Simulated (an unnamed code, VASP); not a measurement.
**One calculation of HfO2, two programs**

```xyz
12
Lattice="5.0488 0.0000 0.0000 0.0000 5.1156 0.0000 -0.8471 0.0000 5.1434" Properties=species:S:1:pos:R:3 pbc="T T T"
Hf    1.2258    0.2098    1.0698
Hf    3.3995    2.7676    1.5019
Hf    2.9759    4.9058    4.0736
Hf    0.8023    2.3480    3.6415
O     1.8252    3.8878    2.4925
O     2.8001    1.3300    0.0792
O     2.3765    1.2279    2.6509
O     1.4017    3.7857    5.0642
O     0.1349    1.8218    1.6699
O     4.4904    4.3796    0.9018
O     4.0668    3.2938    3.4735
O    -0.2886    0.7360    4.2416
```

Change from the starting cell: volume scaled by 0.96, ions relaxed.

Alike in both runs: functional PBE; k mesh 6 × 6 × 6; occupations fermi-dirac, width 0.02 eV; no spin polarisation.

The unnamed code relaxed the structure, and its values are those at the end. VASP's run is a single point on that final structure, the one shown.

|  | VASP | unnamed code |
| --- | --- | --- |
| version | VASP 6.6.1 | unnamed code |
| potentials or method | VASP PAW PBE potentials, release 64 (Hf_pv, O) | plane-wave PAW, scalar-relativistic |
| plane-wave cutoff (eV) | 520 | 420 |
| valence electrons in the cell | 88 | 152 |

|  | VASP | unnamed code | unnamed code less VASP |
| --- | --- | --- | --- |
| gap on the k mesh at the Fermi level (eV) | 4.17 | 4.21 | +0.039 |
| pressure (GPa) | 10.2 | 13.6 | +3.42 |
| rms of the force components (eV/Å) | 0.034 | 0.005 | -0.0292 |

VASP's potentials hold 88 valence electrons a cell and the unnamed code's 152, so a difference there can come from the potentials and not from the codes. The unnamed code's warnings: stress scf threshold loose.

Neither program's run includes spin-orbit coupling.

Cost of the runs:

- unnamed code: 64 s of wall time on 4 threads of an Intel Xeon Platinum 8375C (Ice Lake), started by `dft run input.yaml --threads 4 --pin off --max-ram 8192MiB --backend cpu --events-out ev --progress --plain --runs-dir out`.

Each time is that of a single run on a host shared with other jobs, which can slow it. The unnamed code's time covers its whole relaxation, of 6 steps. The unnamed code was a development build.
